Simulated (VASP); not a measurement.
A run of VASP 6.6.1 is set up as follows.

File INCAR:

```
SYSTEM = LiGa3
ALGO = Normal
EDIFF = 1E-6
ENCUT = 750
GGA_COMPAT = .FALSE.
ISIF = 2
ISMEAR = 0
LASPH = .TRUE.
LCHARG = .FALSE.
LREAL = .FALSE.
LWAVE = .FALSE.
NBANDS = 29
NELM = 120
PREC = Accurate
SIGMA = 0.1
```

The input KPOINTS:

```
k-points
0
G
  6 6 6
  0 0 0
```

The input POSCAR:

```
LiGa3
1.0
    3.7794847167      0.0000000000      0.0000000000
    0.0000000000      3.7794847167      0.0000000000
    0.0000000000      0.0000000000      3.7794847167
Li Ga
1 3
Direct
    0.0000000000      0.0000000000      0.0000000000
    0.0000000000      0.5000000000      0.5000000000
    0.5000000000      0.0000000000      0.5000000000
    0.5000000000      0.5000000000      0.0000000000
```

Potentials or basis: VASP PAW LDA potentials, release 64 (Li_sv, Ga_d).

Run with:

```console
$ cat potpaw_LDA.64/Li_sv/POTCAR potpaw_LDA.64/Ga_d/POTCAR > POTCAR
$ mpirun -np 1 vasp_std > vasp.out
```

Task: Predict the pressure.

Result: 10.2 GPa.

Task: Estimate the band gap on the k mesh.

Result: Zero (bands 21 and 22 overlap by 6.81 eV).

Caveat: the cell stands under pressure.

Cost: the LDA single point behind this (4 atoms in its input) took 40 s on one MPI rank of Intel Xeon 8481C. The host was shared with other jobs, which can slow a run.
